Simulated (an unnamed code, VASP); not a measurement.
# MgO in VASP and in the unnamed code

```xyz
2
Lattice="3.1240 0.0000 0.0000 -1.5620 2.7055 0.0000 0.0000 0.0000 28.0000" Properties=species:S:1:pos:R:3 pbc="T T T"
Mg    0.0000    1.8036   14.1430
O     1.5620    0.9018   13.8570
```

Alike in both runs: task single point; functional LDA; k mesh 9 × 9 × 1; occupations gaussian, width 0.02 eV; no spin polarisation.

|  | VASP | unnamed code |
| --- | --- | --- |
| version | VASP 6.6.1 | unnamed code |
| potentials or method | VASP PAW LDA potentials, release 64 (Mg, O), cutoff 520 eV | scalar-relativistic, plane waves, PAW |
| valence electrons in the cell | 8 | 16 |

|  | VASP | unnamed code | unnamed code less VASP |
| --- | --- | --- | --- |
| gap on the k mesh at the Fermi level (eV) | 2.85 | 2.87 | +0.019 |
| least direct gap on the mesh (eV) | 2.93 | 2.95 | +0.018 |
| rms of the force components (eV/Å) | 0.700 | 0.694 | -0.0060 |

LDA's correlation is that of Perdew and Zunger in VASP and of Perdew and Wang (1992) in the unnamed code. Atom by atom the forces differ by 0.006 eV/Å (rms over components). VASP's potentials hold 8 valence electrons a cell and the unnamed code's 16, so a difference there can come from the potentials and not from the codes.

How long it took:

- unnamed code: 0.62 s of wall time on 4 threads of an Intel Xeon 6975P-C (Granite Rapids), started by `dft run input.yaml --threads 4 --pin off --max-ram 12288MiB --backend cpu --events-out ev --progress --plain --runs-dir out`.

Each run was timed once on a shared host, so it is rough. A time includes anything else that the run computed. The unnamed code was a development build. These times show the scale of the cost.
